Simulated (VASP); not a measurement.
# ScSi2 (Cmmm) in VASP: single point with RPBE

Aim: the single point of ScSi2 with RPBE.

All numbers are computed with VASP 6.6.1; they aren't measurements. Logs are shortened: lines on timing, memory, paths and dates and some standing lists are left out, and cuts for length are marked.

**1. The cell of the first run**

It takes space group Cmmm (No. 65, orthorhombic). The conventional cell has a = 3.660 Å, b = 6.339 Å, c = 3.870 Å, α = 90.00°, β = 90.00°, γ = 90.00°. Sc (site symmetry mmm) has 12 Si at 2.78 to 3.06 Å and 6 Sc at 3.66 Å within 3.7 Å. Within 2.1 Å of Si (site symmetry m2m) lie 1 Si at 1.61 Å.

**2. Single point, RPBE**

File INCAR:

```
SYSTEM = ScSi2
PREC = Accurate ; ENCUT = 500
EDIFF = 1E-6 ; ISMEAR = -1
SIGMA = 0.05 ; LREAL = .FALSE.
LASPH = .TRUE. ; NELM = 120
ALGO = Normal ; ISIF = 2
LWAVE = .FALSE. ; LCHARG = .FALSE.
GGA = RP ; NBANDS = 16
GGA_COMPAT = .FALSE.
```

File KPOINTS:

```
regular mesh
0
G
  10 10 8
  0 0 0
```

File POSCAR:

```
ScSi2
1.0
    3.6600000000      0.0000000000      0.0000000000
   -1.8300000000      3.1696529779      0.0000000000
    0.0000000000      0.0000000000      3.8700000000
Sc Si
1 2
Direct
    0.0000000000      0.0000000000      0.0000000000
    0.2533333333      0.6266666667      0.5000000000
    0.7466666667      0.3733333333      0.5000000000
```

Potentials or basis: VASP PAW PBE potentials, release 64 (Sc_sv, Si).

The run is started by

```bash
$ cat potpaw_PBE.64/Sc_sv/POTCAR potpaw_PBE.64/Si/POTCAR > POTCAR
$ mpirun -np 1 vasp_std > vasp.out
```

OUTCAR:

```text
SYSTEM = ScSi2
   PREC = Accurate
   ENCUT = 500
   EDIFF = 1E-6
   ISMEAR = -1
   LREAL = .FALSE.
   LASPH = .TRUE.
   NELM = 120
   ISIF = 2
   GGA = RP

 ion  position               nearest neighbor table
   1  0.000  0.000  0.000-   2 2.78   3 2.78   2 2.78   3 2.78   2 2.78   2 2.78   3 2.78   3 2.78
                             3 3.06   3 3.06   2 3.06   2 3.06
   2  0.253  0.627  0.500-   3 1.61   3 2.41   3 2.41   1 2.78   1 2.78   1 2.78   1 2.78   1 3.06
                             1 3.06
   3  0.747  0.373  0.500-   2 1.61   2 2.41   2 2.41   1 2.78   1 2.78   1 2.78   1 2.78   1 3.06
                             1 3.06

  LATTYP: Found a hexagonal cell.
 ALAT       =     3.6600000000
 C/A-ratio  =     1.0573770492

  Lattice vectors:

 A1 = (   3.6600000000,   0.0000000000,   0.0000000000)
 A2 = (  -1.8300000000,   3.1696529779,   0.0000000000)
 A3 = (   0.0000000000,   0.0000000000,   3.8700000000)

Analysis of symmetry for initial positions (statically):
=====================================================================
 Subroutine PRICEL returns:
 Original cell was already a primitive cell.

 Routine SETGRP: Setting up the symmetry group for a
 hexagonal supercell.

 Subroutine GETGRP returns: Found  8 space group operations
 (whereof  8 operations were pure point group operations)
 out of a pool of 24 trial point group operations.

The static configuration has the point symmetry D_2h.

Analysis of symmetry for dynamics (positions and initial velocities):
=====================================================================
 Subroutine PRICEL returns:
 Original cell was already a primitive cell.

 Routine SETGRP: Setting up the symmetry group for a
 hexagonal supercell.

 Subroutine GETGRP returns: Found  8 space group operations
 (whereof  8 operations were pure point group operations)
 out of a pool of 24 trial point group operations.

The dynamic configuration has the point symmetry D_2h.

 Subroutine INISYM returns: Found  8 space group operations
 (whereof  8 operations are pure point group operations),
 and found     1 'primitive' translations

----------------------------------------------------------------------------------------

                                     Primitive cell

  volume of cell :      44.8956

  direct lattice vectors                    reciprocal lattice vectors
     3.660000000  0.000000000  0.000000000     0.273224044  0.157745975  0.000000000
    -1.830000000  3.169652978  0.000000000     0.000000000  0.315491950  0.000000000
     0.000000000  0.000000000  3.870000000     0.000000000  0.000000000  0.258397933

  length of vectors
     3.660000000  3.660000000  3.870000000     0.315491950  0.315491950  0.258397933

  position of ions in fractional coordinates (direct lattice)
     0.000000000  0.000000000  0.000000000
     0.253333333  0.626666667  0.500000000
     0.746666667  0.373333333  0.500000000

  ion indices of the primitive-cell ions
   primitive index   ion index
                 1           1
                 2           2
                 3           3

----------------------------------------------------------------------------------------

 KPOINTS: regular mesh

Automatic generation of k-mesh.
 Grid dimensions read from file:
 generate k-points for:   10   10    8

 Generating k-lattice:

  Cartesian coordinates                     Fractional coordinates (reciprocal lattice)
     0.027322404  0.015774598  0.000000000     0.100000000  0.000000000  0.000000000
     0.000000000  0.031549195  0.000000000     0.000000000  0.100000000  0.000000000
     0.000000000  0.000000000  0.032299742     0.000000000  0.000000000  0.125000000

  Length of vectors
     0.031549195  0.031549195  0.032299742

  Shift w.r.t. Gamma in fractional coordinates (k-lattice)
     0.000000000  0.000000000  0.000000000

 Subroutine IBZKPT returns following result:
 ===========================================

 Found    155 irreducible k-points:

 Following reciprocal coordinates:
            Coordinates               Weight
  0.000000  0.000000  0.000000      1.000000
  0.100000 -0.000000  0.000000      2.000000
  0.000000  0.100000  0.000000      4.000000
  0.200000 -0.000000  0.000000      2.000000
  0.000000  0.200000  0.000000      4.000000
  0.300000 -0.000000  0.000000      2.000000
[... 16 lines left out ...]
  0.200000  0.200000  0.000000      4.000000
 -0.200000  0.400000  0.000000      2.000000
 [... further k-points ...]
   k-points           NKPTS =    155   k-points in BZ     NKDIM =    155   number of bands    NBANDS=     16
   number of dos      NEDOS =    301   number of ions     NIONS =      3
   total plane-waves  NPLWV =  21952
   dimension x,y,z NGX =    28 NGY =   28 NGZ =   28
   dimension x,y,z NGXF=    56 NGYF=   56 NGZF=   56
   ions per type =               1   2
   NGX,Y,Z   is equivalent  to a cutoff of  12.72, 12.72, 12.03 a.u.
   NGXF,Y,Z  is equivalent  to a cutoff of  25.44, 25.44, 24.06 a.u.
 SYSTEM =  ScSi2
   PREC   = accura    normal or accurate (medium, high low for compatibility)
   ISTART =      0    job   : 0-new  1-cont  2-samecut
   ICHARG =      2    charge: 1-file 2-atom 10-const
   ISPIN  =      1    spin polarized calculation?
   LNONCOLLINEAR =      F non collinear calculations
   LSORBIT =      F    spin-orbit coupling
   LASPH  =      T    aspherical Exc in radial PAW
   ENCUT  =  500.0 eV  36.75 Ry    6.06 a.u.   6.67  6.67  7.06*2*pi/ulx,y,z
   NELM   =    120;   NELMIN=  2; NELMDL= -5     # of ELM steps
   EDIFF  = 0.1E-05   stopping-criterion for ELM
   LREAL  =      F    real-space projection
   EDIFFG = 0.1E-04   stopping-criterion for IOM
   NSW    =      0    number of steps for IOM
   IBRION =     -1    ionic relax: 0-MD 1-quasi-New 2-CG
   NFREE  =      0    steps in history (QN), initial steepest desc. (CG)
   ISIF   =      2    stress and relaxation
   ISYM   =      2    0-nonsym 1-usesym 2-fastsym
   POTIM  = 0.5000    time-step for ionic-motion
   TEBEG  =    0.0;   TEEND  =   0.0 temperature during run
   PSTRESS=    0.0 pullay stress
   NELECT =      19.0000    total number of electrons
   NUPDOWN=      -1.0000    fix difference up-down
   EMIN   =  10.00;   EMAX   =-10.00  energy-range for DOS
   EFERMI =   0.00;   METHOD = LEGACY
   ISMEAR =    -1;   SIGMA  =   0.05  broadening in eV -4-tet -1-fermi 0-gaus
   EFERMI_NEDOS =   21; number of points for ismear=-14 and -15
   IALGO  =     38    algorithm
   IMIX   =      4    mixing-type and parameters
     AMIX     =   0.40;   BMIX     =  1.00
     AMIX_MAG =   1.60;   BMIX_MAG =  1.00
  volume/ion in A,a.u.               =      14.97       100.99
  Fermi-wavevector in a.u.,A,eV,Ry     =   1.229112  2.322685 20.554542  1.510716
  Thomas-Fermi vector in A             =   2.364012
   LORBIT       =      0    0 simple, 1 ext, 2 COOP (PROOUT), +10 PAW based schemes
   GGA     = RP    functional components
   LHFCALC =     F    Hartree Fock is set to
   AEXX    =    0.0000 exact exchange contribution
   IVDW    =     0    specifies the selected vdW correction
   LEPSILON=     F    determine dielectric tensor
   LRPA    =     F    only Hartree local field effects (RPA)
 non-spin polarized calculation
  energy-cutoff  :      500.00
  volume of cell :       44.90
 maximum number of plane-waves:      1178
   NGX = 13   NGY = 13   NGZ = 15

 number of electron      18.9999998 magnetization

 Free energy of the ion-electron system (eV)
  ---------------------------------------------------
  ext. energy  EPLUGINS =         0.00000000
  ---------------------------------------------------
  free energy    TOTEN  =       -10.77742983 eV

  energy without entropy =      -10.76626572  energy(sigma->0) =      -10.77184777

 E-fermi :   9.2180     XC(G=0): -11.1161

 val. band max:        9.2146318462   @ k =  -0.4000   0.3000   0.2500
 cond. band min:       9.2260181312   @ k =  -0.3000   0.2000   0.1250
 fundamental gap:      0.0113862849
 Fermi energy:         9.2179782860

 k-point     1 :       0.0000    0.0000    0.0000
  band No.  band energies     occupation
      1     -40.6309      2.00000
      2     -19.2841      2.00000
      3     -19.2077      2.00000
      4     -19.1472      2.00000
      5      -4.6479      2.00000
      6       5.1114      2.00000
[... 8 lines left out ...]
     15      12.4050      0.00000
     16      12.5573      0.00000

 k-point     2 :       0.1000   -0.0000    0.0000
  band No.  band energies     occupation
      1     -40.6299      2.00000
      2     -19.2823      2.00000
      3     -19.2103      2.00000
      4     -19.1586      2.00000
      5      -4.5088      2.00000
      6       4.4890      2.00000
[... 8 lines left out ...]
     15      11.7987      0.00000
     16      12.7615      0.00000

 k-point     3 :       0.0000    0.1000    0.0000
  band No.  band energies     occupation
      1     -40.6299      2.00000
      2     -19.2821      2.00000
      3     -19.2183      2.00000
      4     -19.1517      2.00000
      5      -4.5100      2.00000
      6       4.7872      2.00000
[... 8 lines left out ...]
     15      11.8984      0.00000
     16      13.0153      0.00000

 k-point     4 :       0.2000   -0.0000    0.0000
  band No.  band energies     occupation
      1     -40.6274      2.00000
      2     -19.2777      2.00000
      3     -19.2172      2.00000
      4     -19.1879      2.00000
      5      -4.0990      2.00000
      6       3.1673      2.00000
[... 8 lines left out ...]
     15      12.5593      0.00000
     16      13.3775      0.00000
[... 324 lines left out ...]
 k-point    22 :       0.5000    0.4000    0.0000
  band No.  band energies     occupation
      1     -40.6204      2.00000
      2     -19.3185      2.00000
      3     -19.2634      2.00000
      4     -19.1914      2.00000
      5      -2.3483      2.00000
      6       0.5736      2.00000
[... 8 lines left out ...]
     15      12.7683      0.00000
     16      14.1880      0.00000

 k-point    23 :       0.2000    0.2000    0.0000
  band No.  band energies     occupation
      1     -40.6227      2.00000
      2     -19.2685      2.00000
      3     -19.2673      2.00000
      4     -19.2071      2.00000
      5      -3.0928      2.00000
      6       1.6081      2.00000
[... 8 lines left out ...]
     15      12.9008      0.00000
     16      13.9856      0.00000

 k-point    24 :      -0.2000    0.4000    0.0000
  band No.  band energies     occupation
      1     -40.6225      2.00000
      2     -19.3022      2.00000
      3     -19.2672      2.00000
      4     -19.1790      2.00000
      5      -3.1409      2.00000
      6       2.8193      2.00000
[... 8 lines left out ...]
     15      13.7681      0.00000
     16      14.1444      0.00000

 [... further k-points ...]

------------------------ aborting loop because EDIFF is reached ----------------------------------------

  FORCE on cell =-STRESS in cart. coord.  units (eV):
  Direction    XX          YY          ZZ          XY          YZ          ZX
  --------------------------------------------------------------------------------------
  -------------------------------------------------------------------------------------
  Total       36.7781133     14.5713937      0.6525554     19.2315833      0.0000000      0.0000000
  in kB     1312.4907789    520.0054626     23.2875708    686.3124161      0.0000000      0.0000000
  external PRESSURE =     618.5946041 kB  Pullay stress =       0.0000000 kB

 VOLUME and BASIS-vectors are now :
 -----------------------------------------------------------------------------
  energy-cutoff  :      500.00
  volume of cell :       44.90
      direct lattice vectors                 reciprocal lattice vectors
     3.660000000  0.000000000  0.000000000     0.273224044  0.157745975  0.000000000
    -1.830000000  3.169652978  0.000000000     0.000000000  0.315491950  0.000000000
     0.000000000  0.000000000  3.870000000     0.000000000  0.000000000  0.258397933

 POSITION                                       TOTAL-FORCE (eV/Angst)
 -----------------------------------------------------------------------------------
      0.00000      0.00000      0.00000         0.000000      0.000000      0.000000
     -0.21960      1.98632      1.93500        24.948413     14.403973      0.000000
      2.04960      1.18334      1.93500       -24.948413    -14.403973      0.000000
 -----------------------------------------------------------------------------------
    total drift:                               -0.000000      0.000000     -0.000000

  FREE ENERGIE OF THE ION-ELECTRON SYSTEM (eV)
  ---------------------------------------------------
  free  energy   TOTEN  =       -10.7774298277 eV

  energy  without entropy=      -10.7662657196  energy(sigma->0) =      -10.77184777
```

Run time: 54 s. Hardware: 1 thread of Intel Xeon (Emerald Rapids), shared host; peak memory 0.23 GiB.

Results:

* Free energy: -10.7774 eV
* Pressure: 61.9 GPa
* Largest force: 28.808 eV/Å
* Band gap on the k mesh: zero (an odd number of electrons rules out a gap without spin polarisation)

Forces in eV/Å, atoms in the order of the input:
```
Sc    0.000   0.000   0.000
Si   24.948  14.404   0.000
Si  -24.948 -14.404   0.000
```

Caveat: the stress differs along the axes, from 2 to 131 GPa; the PAW data sets were made with another functional, which shifts forces and pressure a little; an odd number of electrons without spin polarisation forces a metal; a magnetic or distorted state may lie lower.
